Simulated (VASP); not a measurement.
Set up this calculation in VASP 6.6.1, as the native input.

- Task: single point
- Functional: PBE
- Potentials or basis: VASP PAW PBE potentials, release 64 (Gd)
- Cutoff: 690 eV
- k mesh: 8 × 8 × 5
- Occupations: gaussian, width 0.015 eV
- Spin: collinear spin, ferromagnetic start
- Starting moments: [7.0, 7.0] μB
- Dipole correction: no
- Second try: not_converged
- Further INCAR settings: ALGO = All; EDIFF = 1e-06; NBANDS = 29

The structure of Gd lies in POSCAR:

```
Gd
1.0
    3.6360000000      0.0000000000      0.0000000000
   -1.8180000000      3.1488683682      0.0000000000
    0.0000000000      0.0000000000      5.7826000000
Gd
2
Direct
    0.6666666667      0.3333333333      0.7500000000
    0.3333333333      0.6666666667      0.2500000000
```

One way to write it, as run:

INCAR

```
ALGO = All ; EDIFF = 1E-6
ENCUT = 690 ; GGA = PE
GGA_COMPAT = False ; ISEARCH = 1
ISIF = 2 ; ISMEAR = 0
ISPIN = 2 ; KPAR = 4
LASPH = True ; LCHARG = False
LMAXMIX = 6 ; LORBIT = 11
LREAL = False ; LWAVE = False
MAGMOM = 7 7 ; NBANDS = 29
NELM = 300 ; PREC = Accurate
SIGMA = 0.015
```

KPOINTS

```
k-points
0
Gamma
  8 8 5
```

Potentials or basis: VASP PAW PBE potentials, release 64 (Gd).

Launch:

```console
$ cat potpaw_PBE.64/Gd/POTCAR > POTCAR
$ mpirun -np 4 vasp_std > vasp.out
```

Results of the run:

The pressure is 0.6 GPa and the net moment is 15.19 μB per cell. The site moments are Gd +6.98 μB and the valence electrons inside the program's atomic spheres are Gd 15.19.

It took 5.5 min on 4 MPI ranks on Intel(R) Xeon(R) Platinum 8259CL CPU @ 2.50GHz (Skylake/Cascade Lake), with other jobs on the host, peak memory 0.47 GiB a rank.
